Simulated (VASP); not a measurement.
Set up this calculation in VASP 6.6.1, as the native input.

```yaml
Task: single point
Functional: LDA
Potentials_or_basis: VASP PAW LDA potentials, release 64 (V_sv)
Cutoff: 500 eV
k_mesh: 13 × 13 × 13
Occupations: fermi-dirac, width 0.05 eV
Spin: no spin polarisation
Dipole_correction: no
Further_INCAR_settings: ALGO = Normal; EDIFF = 1e-06; NBANDS = 20
```

The structure of V lies in POSCAR:

```
V
1.0
    0.0000000000      2.5472555230      2.5472555230
    2.5472555230      0.0000000000      2.5472555230
    2.5472555230      2.5472555230      0.0000000000
V
2
Direct
   -0.1250000000     -0.1250000000     -0.1250000000
    0.1250000000      0.1250000000      0.1250000000
```

This isn't the form of V at room conditions, which is bcc.

These files were run (other wordings do the same):

INCAR

```
PREC     = Accurate       # precision mode
ENCUT    = 500            # plane-wave cutoff, eV
EDIFF    = 1E-6           # SCF threshold, eV
ISMEAR   = -1             # smearing method
SIGMA    = 0.05           # smearing width, eV
LREAL    = False          # projectors in reciprocal space
LASPH    = True           # aspherical terms in the spheres
NELM     = 120            # most SCF steps
ALGO     = Normal         # electronic algorithm
ISIF     = 2              # what is computed and relaxed
LWAVE    = False          # write WAVECAR
LCHARG   = False          # write CHGCAR
NBANDS   = 20             # bands
GGA_COMPAT= False
```

KPOINTS

```
Automatic mesh
0
Gamma
  13 13 13
```

Potentials or basis: VASP PAW LDA potentials, release 64 (V_sv).

Run with:

```console
$ cat potpaw_LDA.64/V_sv/POTCAR > POTCAR
$ mpirun -np 1 vasp_std > vasp.out
```

It gave:

```yaml
Pressure: 0.9 GPa
Band_gap_on_the_k_mesh: zero (bands 13 and 14 overlap by 1.22 eV)
```

It took 89 s on 1 thread of Intel Xeon 8259CL, with other jobs on the host, peak memory 0.17 GiB.
